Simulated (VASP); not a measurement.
Input of a VASP 6.6.1 run:

INCAR

```
PREC = Accurate
ENCUT = 520
EDIFF = 1E-6
ISMEAR = 0
SIGMA = 0.02
LREAL = False
LASPH = True
NELM = 100
ALGO = Normal
ISIF = 2
LWAVE = False
LCHARG = False
GGA = PS
NBANDS = 47
```

The input KPOINTS:

```
Automatic mesh
0
Gamma
  6 6 6
```

File POSCAR:

```
BaSrMgWO6
1.0
    0.0000000000      3.9920617127      3.9920617127
    3.9920617127      0.0000000000      3.9920617127
    3.9920617127      3.9920617127      0.0000000000
Ba Sr Mg W O
1 1 1 1 6
Direct
    0.2500000000      0.2500000000      0.2500000000
    0.7500000000      0.7500000000      0.7500000000
    0.5000000000      0.5000000000      0.5000000000
    0.0000000000      0.0000000000      0.0000000000
    0.2406724386      0.7593275614      0.2406724386
    0.2406724386      0.2406724386      0.7593275614
    0.7593275614      0.2406724386      0.2406724386
    0.7593275614      0.2406724386      0.7593275614
    0.7593275614      0.7593275614      0.2406724386
    0.2406724386      0.7593275614      0.7593275614
```

Potentials or basis: VASP PAW PBE potentials, release 64 (Ba_sv, Sr_sv, Mg, W_sv, O).

Launch:

```console
$ cat potpaw_PBE.64/Ba_sv/POTCAR potpaw_PBE.64/Sr_sv/POTCAR potpaw_PBE.64/Mg/POTCAR potpaw_PBE.64/W_sv/POTCAR potpaw_PBE.64/O/POTCAR > POTCAR
$ mpirun -np 1 vasp_std > vasp.out
```

(1) What does it give for the pressure?

(2) Predict the largest force.

Answers

(1) 1.6 GPa.

(2) 0.191 eV/Å.

Caveat: the PAW data sets were made with another functional, which shifts forces and pressure a little.

Run time: the PBEsol single point behind this (10 atoms in its input) took 1.8 min of wall time on one MPI rank of Intel Xeon Platinum 8259CL (Skylake/Cascade Lake). The host was shared, so the time is rough.
